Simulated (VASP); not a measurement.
**Si22SbO48 (a cell with a defect): single point with PBEsol**

Si22SbO48 (a cell with a defect):

```
CELL_PARAMETERS angstrom
9.90164 0.00000 0.00000
-4.95082 8.57507 0.00000
0.00000 0.00000 10.88588
ATOMIC_POSITIONS crystal
Si 0.24968 0.99718 0.16604
Si 0.22901 0.49102 0.18385
Si 0.24553 0.51560 0.65692
Si 0.72066 0.96947 0.16945
Si 0.76652 0.01089 0.66539
Si 0.76567 0.49610 0.15735
Si 0.74552 0.49937 0.65848
Si 0.99701 0.20677 0.33951
Si 0.01218 0.25627 0.82976
Si 0.97888 0.74172 0.33104
Si 0.02361 0.74150 0.80114
Si 0.52216 0.25014 0.32985
Si 0.48783 0.25344 0.83275
Si 0.44938 0.75928 0.36237
Si 0.51680 0.73752 0.82898
Si 0.27670 0.28165 0.01396
Si 0.26004 0.74212 0.99806
Si 0.21563 0.81157 0.54091
Si 0.72960 0.22309 0.99246
Si 0.77429 0.25884 0.49803
Si 0.79142 0.76528 0.97880
Si 0.72633 0.75291 0.49153
Sb 0.26261 0.19693 0.52976
O 0.22247 0.11798 0.08377
O 0.26471 0.19392 0.71526
O 0.18788 0.58986 0.08698
O 0.22639 0.65585 0.60184
O 0.68132 0.08456 0.09048
O 0.71305 0.12725 0.60527
O 0.76322 0.62647 0.07142
O 0.71316 0.62574 0.59141
O 0.39343 0.09775 0.25795
O 0.32822 0.10384 0.77036
O 0.31817 0.59520 0.30119
O 0.40264 0.59260 0.74307
O 0.85323 0.05807 0.27352
O 0.92974 0.10276 0.74137
O 0.90905 0.57942 0.25346
O 0.86963 0.57296 0.76905
O 0.45180 0.31334 0.43712
O 0.43325 0.33753 0.93247
O 0.37102 0.84196 0.43836
O 0.42183 0.77163 0.93520
O 0.93559 0.27738 0.44612
O 0.86970 0.25173 0.90363
O 0.83171 0.76221 0.37415
O 0.94706 0.82489 0.89141
O 0.11119 0.14790 0.39846
O 0.13017 0.25111 0.92933
O 0.06556 0.72319 0.44728
O 0.13284 0.70888 0.89356
O 0.64988 0.20948 0.38623
O 0.57911 0.18078 0.90577
O 0.55392 0.71276 0.45035
O 0.63926 0.69477 0.89058
O 0.07366 0.33717 0.23224
O 0.09663 0.41230 0.74790
O 0.09024 0.88460 0.23956
O 0.11539 0.81975 0.67546
O 0.60413 0.39469 0.23294
O 0.58461 0.36581 0.72036
O 0.56158 0.85461 0.24385
O 0.61884 0.89650 0.75020
O 0.32698 0.42498 0.10950
O 0.25533 0.39265 0.56057
O 0.29649 0.89494 0.07792
O 0.27977 0.01026 0.51491
O 0.79254 0.38275 0.06796
O 0.80377 0.42095 0.55644
O 0.79039 0.89745 0.06837
O 0.80797 0.92200 0.55956
```

```json
{
  "Program": "VASP 6.6.1",
  "Task": "single point",
  "Functional": "PBEsol",
  "Potentials or basis": "VASP PAW PBE potentials, release 64 (Si, Sb, O)",
  "Cutoff": "520 eV",
  "k mesh": "1 × 1 × 1",
  "Occupations": "fermi-dirac, width 0.05 eV",
  "Spin": "no spin polarisation"
}
```

- Largest force: 0.222 eV/Å

Forces on the atoms (eV/Å):
```
Si   0.007 -0.005  0.001
Si  -0.028 -0.011  0.013
Si   0.020 -0.011 -0.018
Si  -0.010 -0.025  0.005
Si  -0.010  0.003  0.017
Si  -0.012 -0.007 -0.039
Si  -0.033 -0.014 -0.006
Si   0.022 -0.023  0.019
Si   0.010  0.001  0.021
Si  -0.008  0.016 -0.009
Si  -0.004  0.011  0.054
Si  -0.006 -0.028 -0.007
Si   0.040  0.003 -0.009
Si   0.013 -0.033 -0.026
Si  -0.006 -0.005  0.004
Si  -0.008 -0.012  0.002
Si   0.010  0.009 -0.010
Si   0.028 -0.013  0.051
Si   0.003  0.001 -0.017
Si  -0.002  0.016 -0.002
Si   0.030 -0.004  0.005
Si  -0.001 -0.015  0.012
Sb  -0.108  0.055  0.064
O   -0.005 -0.001 -0.006
O   -0.184  0.116 -0.034
O   -0.015 -0.007 -0.009
O   -0.023  0.056 -0.026
O   -0.007 -0.012 -0.009
O   -0.024 -0.001  0.012
O   -0.010  0.001  0.010
O   -0.019 -0.001  0.002
O    0.001 -0.009 -0.007
O    0.105 -0.181  0.073
O    0.024  0.008  0.062
O   -0.005 -0.023 -0.005
O    0.025 -0.017  0.026
O    0.030 -0.009 -0.012
O    0.029 -0.018  0.000
O    0.012 -0.004  0.032
O    0.027  0.070 -0.004
O    0.008  0.051 -0.001
O   -0.080  0.038  0.058
O    0.001  0.006  0.009
O    0.010  0.017 -0.013
O   -0.010  0.001  0.016
O    0.003  0.001 -0.028
O    0.011  0.033 -0.005
O    0.015 -0.031 -0.029
O   -0.002 -0.012 -0.007
O    0.014 -0.016  0.017
O   -0.003 -0.007 -0.007
O    0.014 -0.018 -0.001
O    0.000 -0.015  0.016
O   -0.018 -0.004  0.008
O    0.014 -0.015  0.003
O   -0.025  0.019 -0.047
O   -0.009  0.017 -0.004
O   -0.024 -0.009 -0.003
O    0.041  0.034 -0.099
O   -0.018  0.026 -0.017
O    0.003  0.011 -0.023
O   -0.021  0.000 -0.035
O    0.003 -0.003  0.004
O    0.029  0.026  0.009
O    0.022 -0.029 -0.028
O    0.009  0.001  0.006
O    0.060 -0.041 -0.022
O    0.003 -0.008  0.000
O    0.014  0.013 -0.003
O    0.004  0.025  0.013
O    0.024  0.009 -0.015
```

Levels at points of the mesh, in eV from the Fermi level:
```tsv
k point	band 189	band 190	band 191	band 192	band 193	band 194
(0.00, 0.00, 0.00)	-1.67	-1.53	-1.18	1.15	3.14	3.75
```

It took 4.7 min on 1 thread of AMD EPYC 9R45 96-Core Processor (Zen 5) (shared host), peak memory 0.97 GiB.

Caveat: the k points lie up to 0.73 Å⁻¹ apart; the cell carries a net charge on a neutralising background, which shifts energy and pressure; the cell is charged against a uniform background, so pressure and absolute levels hang on convention; the PAW data sets were made with another functional, which shifts forces and pressure a little; spin-orbit coupling is left out, which moves the levels of the heavy elements.
